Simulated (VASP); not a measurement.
# Dy3Br (Cmmm) in VASP: further runs, part 2 of 2

VASP 6.6.1. The steps go on from the part before.

## 4. Relaxation of cell and atoms, PBE

File INCAR:

```
  PREC = Accurate
  ENCUT = 500
  EDIFF = 1E-7
  ISMEAR = 0
  SIGMA = 0.1
  LREAL = False
  LASPH = True
  NELM = 200
  ALGO = Normal
  ISIF = 3
  LWAVE = False
  LCHARG = False
  GGA = PE
  IBRION = 2
  NSW = 90
  EDIFFG = -0.04
  GGA_COMPAT = False
  NELMIN = 4
  LMAXMIX = 6
```

File KPOINTS:

```
Automatic mesh
0
Gamma
  6 6 2
```

File POSCAR:

```
Dy3Br
1.0
    1.9144766100     -2.6810903000      0.0000000000
    1.9144766100      2.6810903000      0.0000000000
    0.0000000000      0.0000000000     10.9568589600
Dy Br
3 1
Direct
    0.5000000000      0.5000000000      0.7467060100
    0.0000000000      0.0000000000      0.5000000000
    0.5000000000      0.5000000000      0.2532939900
    0.0000000000      0.0000000000      0.0000000000
```

Command:

```console
> cat potpaw_PBE.64/Dy_3/POTCAR potpaw_PBE.64/Br/POTCAR > POTCAR
> mpirun -np 1 vasp_std > vasp.out
```

It took 5.5 min on 1 thread of Intel Xeon Platinum 8488C (Sapphire Rapids), shared host; peak memory 0.25 GiB.

It converged, with:

```
Free energy                           : -16.9030 eV
Relaxed volume                        : 29.67 Å³/atom
Relaxed cell                          : a = 3.553 Å, b = 3.553 Å, c = 10.362 Å, α = 90.00°, β = 90.00°, γ = 114.84°
Space group after relaxing (to 0.1 Å) : Cmmm (No. 65)
Energy gained by relaxing             : 194.3 meV/atom
Ionic steps                           : 14
Pressure after relaxing               : 0.0 GPa
Largest force after relaxing          : 0.034 eV/Å
Band gap on the k mesh                : zero (bands 17 and 18 overlap by 1.35 eV)
```

Forces on the atoms (eV/Å):
```
Dy   0.000  0.000  0.034
Dy   0.000  0.000  0.000
Dy   0.000  0.000 -0.034
Br   0.000  0.000  0.000
```

Step by step:
```csv
step,energy change (eV),largest force (eV/Å),pressure (GPa),volume (Å³)
1,0.0000,1.0808,3.80,112.48
2,-0.6113,0.6577,-0.73,123.17
3,-0.6372,0.5537,-1.63,126.21
4,-0.6371,0.5647,-1.54,125.87
5,-0.7023,0.5084,-0.31,121.17
6,-0.7125,0.4590,0.56,118.37
7,-0.7489,0.2513,0.44,118.16
8,-0.7662,0.0141,0.31,117.88
9,-0.7714,0.0031,-0.20,119.32
10,-0.7716,0.0001,-0.33,119.70
11,-0.7756,0.0278,-0.14,119.09
12,-0.7767,0.0503,0.02,118.60
13,-0.7767,0.0527,0.04,118.55
14,-0.7771,0.0345,-0.01,118.68
```

Final structure:
```
Dy Br
1.0
     1.91293   -2.99374    0.00000
     1.91293    2.99374    0.00000
     0.00000    0.00000   10.36182
Dy Br
3 1
Direct
  0.50000 0.50000 0.76734
  0.00000 0.00000 0.50000
  0.50000 0.50000 0.23266
  0.00000 0.00000 0.00000
```

Levels at points of the mesh, in eV from the Fermi level:
| k point | band 13 | band 14 | band 15 | band 16 | band 17 | band 18 | band 19 | band 20 | band 21 |
| --- | --- | --- | --- | --- | --- | --- | --- | --- | --- |
| (0.00, 0.00, 0.00) | -4.27 | -3.37 | -2.48 | -2.24 | 0.59 | 0.86 | 0.99 | 1.11 | 1.18 |
| (0.50, 0.00, 0.00) | -4.28 | -2.07 | -1.93 | -1.11 | -0.22 | 0.09 | 0.42 | 0.72 | 1.04 |
| (0.50, 0.50, 0.00) | -5.22 | -1.96 | -1.55 | -1.46 | -0.31 | -0.27 | 0.38 | 0.58 | 1.40 |
| (0.00, 0.00, 0.50) | -4.08 | -3.42 | -3.37 | -1.83 | 0.43 | 0.65 | 0.89 | 1.18 | 1.74 |
| (0.50, 0.00, 0.50) | -4.28 | -1.87 | -1.74 | -1.58 | 0.07 | 0.10 | 0.13 | 0.41 | 1.35 |
| (0.50, 0.50, 0.50) | -5.23 | -1.64 | -1.31 | -1.30 | -0.89 | -0.75 | 0.78 | 0.84 | 1.03 |

Caveat: spin-orbit coupling is left out, which moves the levels of the heavy elements; the 4f electrons are frozen in the core, so they carry no moment and show no levels; the run has no spin polarisation.

## 5. Single point, PBE

This run uses another cell than the first one, of 29.54 Å³/atom.

File INCAR:

```
  PREC = Accurate
  ENCUT = 500
  EDIFF = 1E-6
  ISMEAR = 0
  SIGMA = 0.1
  LREAL = F
  LASPH = T
  NELM = 200
  ALGO = Normal
  ISIF = 2
  LWAVE = F
  LCHARG = T
  GGA = PE
  LELF = T
  LVHAR = T
  NBANDS = 25
  GGA_COMPAT = F
  LMAXMIX = 6
```

File KPOINTS:

```
Automatic mesh
0
Gamma
  14 14 6
```

File POSCAR:

```
Dy3Br
1.0
    1.9142430318     -2.9848591092      0.0000000000
    1.9142430318      2.9848591092      0.0000000000
    0.0000000000      0.0000000000     10.3412907887
Dy Br
3 1
Direct
    0.5000000000      0.5000000000      0.7669051109
    0.0000000000      0.0000000000      0.5000000000
    0.5000000000      0.5000000000      0.2330948891
    0.0000000000      0.0000000000      0.0000000000
```

Potentials or basis: VASP PAW PBE potentials, release 64 (Dy_3, Br), 4f in core.

Command:

```console
> cat potpaw_PBE.64/Dy_3/POTCAR potpaw_PBE.64/Br/POTCAR > POTCAR
> mpirun -np 1 vasp_std > vasp.out
```

OUTCAR:

```text
PREC = Accurate
   ENCUT = 500
   EDIFF = 1E-6
   ISMEAR = 0
   LREAL = F
   LASPH = T
   NELM = 200
   ISIF = 2
   GGA = PE

 ion  position               nearest neighbor table
   1  0.500  0.500  0.767-   4 3.08   4 3.08   2 3.36   2 3.36
   2  0.000  0.000  0.500-   1 3.36   3 3.36   1 3.36   3 3.36
   3  0.500  0.500  0.233-   4 3.08   4 3.08   2 3.36   2 3.36
   4  0.000  0.000  0.000-   1 3.08   3 3.08   1 3.08   3 3.08

  LATTYP: Found a base centered orthorhombic cell.
[... 873 lines left out ...]
  Direction    XX          YY          ZZ          XY          YZ          ZX
  --------------------------------------------------------------------------------------
  -------------------------------------------------------------------------------------
  Total        0.1838456      0.1905575      0.0978187      0.0000000      0.0000000      0.0000000
  in kB        2.4925178      2.5835150      1.3261939      0.0000000      0.0000000      0.0000000
  external PRESSURE =       2.1340756 kB  Pullay stress =       0.0000000 kB

 VOLUME and BASIS-vectors are now :
 -----------------------------------------------------------------------------
  energy-cutoff  :      500.00
  volume of cell :      118.18
      direct lattice vectors                 reciprocal lattice vectors
     1.914243032 -2.984859109  0.000000000     0.261199854 -0.167512094  0.000000000
     1.914243032  2.984859109  0.000000000     0.261199854  0.167512094  0.000000000
     0.000000000  0.000000000 10.341290789     0.000000000  0.000000000  0.096699727

 POSITION                                       TOTAL-FORCE (eV/Angst)
 -----------------------------------------------------------------------------------
      1.91424      0.00000      7.93079        -0.000000      0.000000      0.027152
      0.00000      0.00000      5.17065         0.000000     -0.000000      0.000000
      1.91424      0.00000      2.41050        -0.000000      0.000000     -0.027152
      0.00000      0.00000      0.00000         0.000000      0.000000      0.000000
 -----------------------------------------------------------------------------------
    total drift:                                0.000000      0.000000      0.000000

  FREE ENERGIE OF THE ION-ELECTRON SYSTEM (eV)
  ---------------------------------------------------
  free  energy   TOTEN  =       -16.8993484534 eV

  energy  without entropy=      -16.8715241882  energy(sigma->0) =      -16.88543632
```

OSZICAR:

```text
N       E                     dE             d eps       ncg     rms          rms(c)
DAV:   1     0.166426693840E+03    0.16643E+03   -0.14940E+04 11400   0.119E+03
DAV:   2     0.162489905444E+01   -0.16480E+03   -0.15924E+03 11426   0.371E+02
DAV:   3    -0.169540325711E+02   -0.18579E+02   -0.17113E+02 17371   0.629E+01
DAV:   4    -0.178826471777E+02   -0.92861E+00   -0.91281E+00 15234   0.129E+01
DAV:   5    -0.179160392482E+02   -0.33392E-01   -0.33351E-01 15975   0.270E+00    0.335E+01
DAV:   6    -0.172786729837E+02    0.63737E+00   -0.66835E+00 17392   0.119E+01    0.160E+01
DAV:   7    -0.171960765692E+02    0.82596E-01   -0.44243E+00 16327   0.608E+00    0.102E+01
DAV:   8    -0.168968387432E+02    0.29924E+00   -0.15232E+00 18054   0.603E+00    0.112E+00
DAV:   9    -0.169011849846E+02   -0.43462E-02   -0.90830E-02 14647   0.158E+00    0.995E-01
DAV:  10    -0.169005682043E+02    0.61678E-03   -0.24853E-02 16470   0.983E-01    0.509E-01
DAV:  11    -0.168993418828E+02    0.12263E-02   -0.51414E-03 16376   0.380E-01    0.187E-01
DAV:  12    -0.168993608969E+02   -0.19014E-04   -0.47377E-04 15189   0.133E-01    0.746E-02
DAV:  13    -0.168993526642E+02    0.82327E-05   -0.55824E-05 17063   0.407E-02    0.269E-02
DAV:  14    -0.168993482878E+02    0.43764E-05   -0.17282E-05 17749   0.224E-02    0.618E-03
DAV:  15    -0.168993484534E+02   -0.16561E-06   -0.18085E-06 10210   0.772E-03
   1 F= -.16899348E+02 E0= -.16885436E+02  d E =-.278243E-01
```

Run time: 9.6 min. Hardware: 1 thread of Intel Xeon Platinum 8488C (Sapphire Rapids), shared host; peak memory 0.65 GiB.

What came out:

```yaml
Free_energy: -16.8993 eV
Pressure: 0.2 GPa
Largest_force: 0.027 eV/Å
Band_gap_on_the_k_mesh: zero (bands 17 and 18 overlap by 1.45 eV)
```

Forces on the atoms (eV/Å):
```
Dy   0.000  0.000  0.027
Dy   0.000  0.000  0.000
Dy   0.000  0.000 -0.027
Br   0.000  0.000  0.000
```

Caveat: spin-orbit coupling is left out, which moves the levels of the heavy elements; the 4f electrons are frozen in the core, so they carry no moment and show no levels; the run has no spin polarisation. Spin polarisation is off, so any magnetic state and its effect on volume and gap are missing.

## 6. Overview

```csv
task,cell,k mesh,gap on the mesh (eV),pressure (GPa),largest force (eV/Å)
single point,"a = 3.294, b = 3.294, c = 10.957 Å, angles 90.0, 90.0, 108.9°, 4 atoms, atomic positions A",6 × 6 × 2,none,3.8,1.08
single point,"a = 3.544, b = 3.544, c = 10.353 Å, angles 90.0, 90.0, 114.6°, 4 atoms, atomic positions B",6 × 6 × 2,none,0.1,0.03
relaxation of cell and atoms,"relaxed from a = 3.294, b = 3.294, c = 10.957 Å, angles 90.0, 90.0, 108.9°, 4 atoms, atomic positions A",6 × 6 × 2,none,0.0,0.03
single point,"a = 3.546, b = 3.546, c = 10.341 Å, angles 90.0, 90.0, 114.7°, 4 atoms, atomic positions B",14 × 14 × 6,none,0.2,0.03
```

Alike in all rows: level PBE; potentials or basis VASP PAW PBE potentials, release 64 (Dy_3, Br), 4f in core; no spin polarisation; cutoff (eV) 500; smearing gaussian 0.1 eV.

Caveats: spin-orbit coupling is left out, which moves the levels of the heavy elements; the 4f electrons are frozen in the core, so they carry no moment and show no levels; the run has no spin polarisation; the cell stands under pressure (at least some runs); forces of over 1 eV/Å act on the atoms, so gaps and moduli don't describe the material at rest (at least some runs).

Absolute energies hang on the potentials; compare differences alone.
